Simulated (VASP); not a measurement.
# Si4C (P4mm) in VASP: single point with PBE

Aim: the single point of Si4C with PBE.

Everything below comes from runs of VASP 6.6.1. Logs are shortened: lines on timing, memory, paths and dates and some standing lists are left out, and cuts for length are marked.

### Step 1. The cell of the first run

The structure is tetragonal, space group P4mm (No. 99). The conventional cell has a = 3.448 Å, b = 3.448 Å, c = 7.110 Å, α = 90.00°, β = 90.00°, γ = 90.00°. Within 2.8 Å of Si (site symmetry 2mm) lie 2 C at 2.08 Å and 6 Si at 2.44 to 2.48 Å. Si (site symmetry 4mm) has 1 C at 1.86 Å and 1 Si at 2.30 Å within 2.5 Å. Within 3.0 Å of Si (site symmetry 4mm) lie 5 Si at 2.30 to 2.48 Å and 1 C at 2.95 Å. C (site symmetry 4mm) has 5 Si at 1.86 to 2.08 Å within 2.5 Å.

The cell was generated, and may not be a known phase.

### Step 2. Single point, PBE

Input file INCAR:

```
SYSTEM = Si4C
  ALGO = Normal
  EDIFF = 1E-6
  ENCUT = 600
  GGA = PE
  GGA_COMPAT = .FALSE.
  ISIF = 2
  ISMEAR = 0
  LASPH = .TRUE.
  LCHARG = .FALSE.
  LREAL = .FALSE.
  LWAVE = .FALSE.
  NBANDS = 18
  NELM = 120
  PREC = Accurate
  SIGMA = 0.2
```

Input file KPOINTS:

```
k-points
0
G
  5 5 3
  0 0 0
```

Input file POSCAR:

```
Si4C
1.0
    3.4484648940      0.0000000000      0.0000000000
    0.0000000000      3.4484648940      0.0000000000
    0.0000000000      0.0000000000      7.1095448296
Si C
4 1
Direct
    0.5000000000      0.0000000000      0.4948774439
    0.0000000000      0.5000000000      0.4948774439
    0.5000000000      0.5000000000      0.0693305805
    0.5000000000      0.5000000000      0.7458610680
    0.5000000000      0.5000000000      0.3304988337
```

Potentials or basis: VASP PAW PBE potentials, release 64 (Si, C).

On the command line:

```console
cat potpaw_PBE.64/Si/POTCAR potpaw_PBE.64/C/POTCAR > POTCAR
mpirun -np 1 vasp_std > vasp.out
```

OUTCAR:

```text
SYSTEM = Si4C
   EDIFF = 1E-6
   ENCUT = 600
   GGA = PE
   ISIF = 2
   ISMEAR = 0
   LASPH = .TRUE.
   LREAL = .FALSE.
   NELM = 120
   PREC = Accurate

 ion  position               nearest neighbor table
   1  0.500  0.000  0.495-   5 2.08   5 2.08   2 2.44   2 2.44   2 2.44   2 2.44   4 2.48   4 2.48

   2  0.000  0.500  0.495-   5 2.08   5 2.08   1 2.44   1 2.44   1 2.44   1 2.44   4 2.48   4 2.48

   3  0.500  0.500  0.069-   5 1.86   4 2.30
   4  0.500  0.500  0.746-   3 2.30   2 2.48   1 2.48   1 2.48   2 2.48
   5  0.500  0.500  0.330-   3 1.86   2 2.08   1 2.08   1 2.08   2 2.08

  LATTYP: Found a simple tetragonal cell.
 ALAT       =     3.4484648940
 C/A-ratio  =     2.0616549822

  Lattice vectors:

 A1 = (   3.4484648940,   0.0000000000,   0.0000000000)
 A2 = (   0.0000000000,   3.4484648940,   0.0000000000)
 A3 = (   0.0000000000,   0.0000000000,   7.1095448296)

Analysis of symmetry for initial positions (statically):
=====================================================================
 Subroutine PRICEL returns:
 Original cell was already a primitive cell.

 Routine SETGRP: Setting up the symmetry group for a
 simple tetragonal supercell.

 Subroutine GETGRP returns: Found  8 space group operations
 (whereof  8 operations were pure point group operations)
 out of a pool of 16 trial point group operations.

The static configuration has the point symmetry C_4v.

Analysis of symmetry for dynamics (positions and initial velocities):
=====================================================================
 Subroutine PRICEL returns:
 Original cell was already a primitive cell.

 Routine SETGRP: Setting up the symmetry group for a
 simple tetragonal supercell.

 Subroutine GETGRP returns: Found  8 space group operations
 (whereof  8 operations were pure point group operations)
 out of a pool of 16 trial point group operations.

The dynamic configuration has the point symmetry C_4v.

 Subroutine INISYM returns: Found  8 space group operations
 (whereof  8 operations are pure point group operations),
 and found     1 'primitive' translations

----------------------------------------------------------------------------------------

                                     Primitive cell

  volume of cell :      84.5461

  direct lattice vectors                    reciprocal lattice vectors
     3.448464894  0.000000000  0.000000000     0.289984103  0.000000000  0.000000000
     0.000000000  3.448464894  0.000000000     0.000000000  0.289984103  0.000000000
     0.000000000  0.000000000  7.109544830     0.000000000  0.000000000  0.140655981

  length of vectors
     3.448464894  3.448464894  7.109544830     0.289984103  0.289984103  0.140655981

  position of ions in fractional coordinates (direct lattice)
     0.500000000  0.000000000  0.494877444
     0.000000000  0.500000000  0.494877444
     0.500000000  0.500000000  0.069330581
     0.500000000  0.500000000  0.745861068
     0.500000000  0.500000000  0.330498834

  ion indices of the primitive-cell ions
   primitive index   ion index
                 1           1
                 2           2
                 3           3
                 4           4
                 5           5

----------------------------------------------------------------------------------------

 KPOINTS: k-points

Automatic generation of k-mesh.
 Grid dimensions read from file:
 generate k-points for:    5    5    3

 Generating k-lattice:

  Cartesian coordinates                     Fractional coordinates (reciprocal lattice)
     0.057996821  0.000000000  0.000000000     0.200000000  0.000000000  0.000000000
     0.000000000  0.057996821  0.000000000     0.000000000  0.200000000  0.000000000
     0.000000000  0.000000000  0.046885327     0.000000000  0.000000000  0.333333333

  Length of vectors
     0.057996821  0.057996821  0.046885327

  Shift w.r.t. Gamma in fractional coordinates (k-lattice)
     0.000000000  0.000000000  0.000000000

 Subroutine IBZKPT returns following result:
 ===========================================

 Found     12 irreducible k-points:

 Following reciprocal coordinates:
            Coordinates               Weight
  0.000000  0.000000  0.000000      1.000000
  0.200000  0.000000  0.000000      4.000000
  0.400000  0.000000  0.000000      4.000000
  0.200000  0.200000  0.000000      4.000000
  0.400000  0.200000  0.000000      8.000000
  0.400000  0.400000  0.000000      4.000000
  0.000000  0.000000  0.333333      2.000000
  0.200000  0.000000  0.333333      8.000000
  0.400000  0.000000  0.333333      8.000000
  0.200000  0.200000  0.333333      8.000000
  0.400000  0.200000  0.333333     16.000000
  0.400000  0.400000  0.333333      8.000000
   k-points           NKPTS =     12   k-points in BZ     NKDIM =     12   number of bands    NBANDS=     18
   number of dos      NEDOS =    301   number of ions     NIONS =      5
   total plane-waves  NPLWV =  47040
   dimension x,y,z NGX =    28 NGY =   28 NGZ =   60
   dimension x,y,z NGXF=    56 NGYF=   56 NGZF=  120
   ions per type =               4   1
   NGX,Y,Z   is equivalent  to a cutoff of  13.50, 13.50, 14.03 a.u.
   NGXF,Y,Z  is equivalent  to a cutoff of  27.00, 27.00, 28.06 a.u.
 SYSTEM =  Si4C
   PREC   = accura    normal or accurate (medium, high low for compatibility)
   ISTART =      0    job   : 0-new  1-cont  2-samecut
   ICHARG =      2    charge: 1-file 2-atom 10-const
   ISPIN  =      1    spin polarized calculation?
   LNONCOLLINEAR =      F non collinear calculations
   LSORBIT =      F    spin-orbit coupling
   LASPH  =      T    aspherical Exc in radial PAW
   ENCUT  =  600.0 eV  44.10 Ry    6.64 a.u.   6.89  6.89 14.20*2*pi/ulx,y,z
   NELM   =    120;   NELMIN=  2; NELMDL= -5     # of ELM steps
   EDIFF  = 0.1E-05   stopping-criterion for ELM
   LREAL  =      F    real-space projection
   EDIFFG = 0.1E-04   stopping-criterion for IOM
   NSW    =      0    number of steps for IOM
   IBRION =     -1    ionic relax: 0-MD 1-quasi-New 2-CG
   NFREE  =      0    steps in history (QN), initial steepest desc. (CG)
   ISIF   =      2    stress and relaxation
   ISYM   =      2    0-nonsym 1-usesym 2-fastsym
   POTIM  = 0.5000    time-step for ionic-motion
   TEBEG  =    0.0;   TEEND  =   0.0 temperature during run
   PSTRESS=    0.0 pullay stress
   NELECT =      20.0000    total number of electrons
   NUPDOWN=      -1.0000    fix difference up-down
   EMIN   =  10.00;   EMAX   =-10.00  energy-range for DOS
   EFERMI =   0.00;   METHOD = LEGACY
   ISMEAR =     0;   SIGMA  =   0.20  broadening in eV -4-tet -1-fermi 0-gaus
   EFERMI_NEDOS =   21; number of points for ismear=-14 and -15
   IALGO  =     38    algorithm
   IMIX   =      4    mixing-type and parameters
     AMIX     =   0.40;   BMIX     =  1.00
     AMIX_MAG =   1.60;   BMIX_MAG =  1.00
  volume/ion in A,a.u.               =      16.91       114.11
  Fermi-wavevector in a.u.,A,eV,Ry     =   1.012481  1.913312 13.947583  1.025118
  Thomas-Fermi vector in A             =   2.145593
   LORBIT       =      0    0 simple, 1 ext, 2 COOP (PROOUT), +10 PAW based schemes
   GGA     = PE    functional components
   LHFCALC =     F    Hartree Fock is set to
   AEXX    =    0.0000 exact exchange contribution
   IVDW    =     0    specifies the selected vdW correction
   LEPSILON=     F    determine dielectric tensor
   LRPA    =     F    only Hartree local field effects (RPA)
 non-spin polarized calculation
 Gauss-broadening in eV      SIGMA  =   0.20
  energy-cutoff  :      600.00
  volume of cell :       84.55
 maximum number of plane-waves:      2840
 NGX is ok and might be reduce to    28

 number of electron      20.0000000 magnetization

 Free energy of the ion-electron system (eV)
  ---------------------------------------------------
  ext. energy  EPLUGINS =         0.00000000
  ---------------------------------------------------
  free energy    TOTEN  =       -25.95576813 eV

  energy without entropy =      -25.92417047  energy(sigma->0) =      -25.93996930

 E-fermi :   6.5564     XC(G=0):  -9.7583

 val. band max:        6.4255293282   @ k =   0.2000   0.0000   0.0000
 cond. band min:       6.5824549665   @ k =   0.2000   0.2000   0.0000
 fundamental gap:      0.1569256383
 Fermi energy:         6.5564321754

 k-point     1 :       0.0000    0.0000    0.0000
  band No.  band energies     occupation
      1      -9.2442      2.00000
      2      -4.6065      2.00000
      3      -3.1677      2.00000
      4       1.3400      2.00000
      5       1.3400      2.00000
      6       2.2645      2.00000
[... 10 lines left out ...]
     17      12.3641      0.00000
     18      12.3641      0.00000

 k-point     2 :       0.2000    0.0000    0.0000
  band No.  band energies     occupation
      1      -8.8772      2.00000
      2      -4.3316      2.00000
      3      -2.8596      2.00000
      4      -1.0658      2.00000
      5       1.6229      2.00000
      6       2.3470      2.00000
[... 10 lines left out ...]
     17      11.2691      0.00000
     18      12.9608      0.00000

 k-point     3 :       0.4000    0.0000    0.0000
  band No.  band energies     occupation
      1      -8.0285      2.00000
      2      -4.0128      2.00000
      3      -3.2196      2.00000
      4      -2.1909      2.00000
      5       1.4883      2.00000
      6       2.2169      2.00000
[... 10 lines left out ...]
     17      11.9048      0.00000
     18      12.7790      0.00000

 k-point     4 :       0.2000    0.2000    0.0000
  band No.  band energies     occupation
      1      -8.5172      2.00000
      2      -4.0573      2.00000
      3      -2.5520      2.00000
      4      -0.7785      2.00000
      5      -0.6295      2.00000
      6       2.4474      2.00000
[... 123 lines left out ...]
      4      -0.6518      2.00000
      5      -0.6180      2.00000
      6       0.9834      2.00000
[... 10 lines left out ...]
     17      12.1134      0.00000
     18      12.4298      0.00000

 k-point    11 :       0.4000    0.2000    0.3333
  band No.  band energies     occupation
      1      -7.6709      2.00000
      2      -3.8903      2.00000
      3      -3.1582      2.00000
      4      -0.7222      2.00000
      5       0.1575      2.00000
      6       1.3529      2.00000
[... 10 lines left out ...]
     17      12.3207      0.00000
     18      12.7941      0.00000

 k-point    12 :       0.4000    0.4000    0.3333
  band No.  band energies     occupation
      1      -6.9258      2.00000
      2      -3.1747      2.00000
      3      -2.2914      2.00000
      4      -2.1929      2.00000
      5       0.0061      2.00000
      6       1.2395      2.00000
[... 10 lines left out ...]
     17      13.0084      0.00000
     18      13.7832      0.00000

------------------------ aborting loop because EDIFF is reached ----------------------------------------

  FORCE on cell =-STRESS in cart. coord.  units (eV):
  Direction    XX          YY          ZZ          XY          YZ          ZX
  --------------------------------------------------------------------------------------
  -------------------------------------------------------------------------------------
  Total        0.0066609      0.0066609      0.2984044      0.0000000      0.0000000     -0.0000000
  in kB        0.1262256      0.1262256      5.6548664      0.0000000      0.0000000     -0.0000000
  external PRESSURE =       1.9691059 kB  Pullay stress =       0.0000000 kB

 VOLUME and BASIS-vectors are now :
 -----------------------------------------------------------------------------
  energy-cutoff  :      600.00
  volume of cell :       84.55
      direct lattice vectors                 reciprocal lattice vectors
     3.448464894  0.000000000  0.000000000     0.289984103  0.000000000  0.000000000
     0.000000000  3.448464894  0.000000000     0.000000000  0.289984103  0.000000000
     0.000000000  0.000000000  7.109544830     0.000000000  0.000000000  0.140655981

 POSITION                                       TOTAL-FORCE (eV/Angst)
 -----------------------------------------------------------------------------------
      1.72423      0.00000      3.51835         0.000000     -0.000000      0.006271
      0.00000      1.72423      3.51835        -0.000000     -0.000000      0.006271
      1.72423      1.72423      0.49291        -0.000000      0.000000     -0.012418
      1.72423      1.72423      5.30273        -0.000000     -0.000000     -0.036583
      1.72423      1.72423      2.34970        -0.000000     -0.000000      0.036459
 -----------------------------------------------------------------------------------
    total drift:                               -0.000000      0.000000     -0.000000

  FREE ENERGIE OF THE ION-ELECTRON SYSTEM (eV)
  ---------------------------------------------------
  free  energy   TOTEN  =       -25.9557681258 eV

  energy  without entropy=      -25.9241704657  energy(sigma->0) =      -25.93996930
```

Wall time 21 s (1 thread of Intel Xeon 8481C, shared host); peak memory 0.2 GiB.

Results:

```yaml
Free_energy: -25.9558 eV
Pressure: 0.2 GPa
Largest_force: 0.037 eV/Å
Band_gap_on_the_k_mesh: zero (bands 10 and 11 overlap by 2.04 eV)
```

Forces in eV/Å, atoms in the order of the input:
```
Si   0.000  0.000  0.006
Si   0.000  0.000  0.006
Si   0.000  0.000 -0.012
Si   0.000  0.000 -0.037
C    0.000  0.000  0.036
```

Stress tensor (GPa, compression positive):
```
0.01 0.00 0.00
0.00 0.01 0.00
0.00 0.00 0.57
```

Levels at points of the mesh, in eV from the Fermi level:
```csv
k point,band 8,band 9,band 10,band 11,band 12,band 13
"(0.00, 0.00, 0.00)",-1.17,-0.81,-0.32,-0.32,1.96,1.96
```

Caveat: the k points lie up to 0.36 Å⁻¹ apart, too coarse for converged energies and pressures of a metal.

The gap in the log of VASP goes by the Fermi energy; the results here count the filled bands.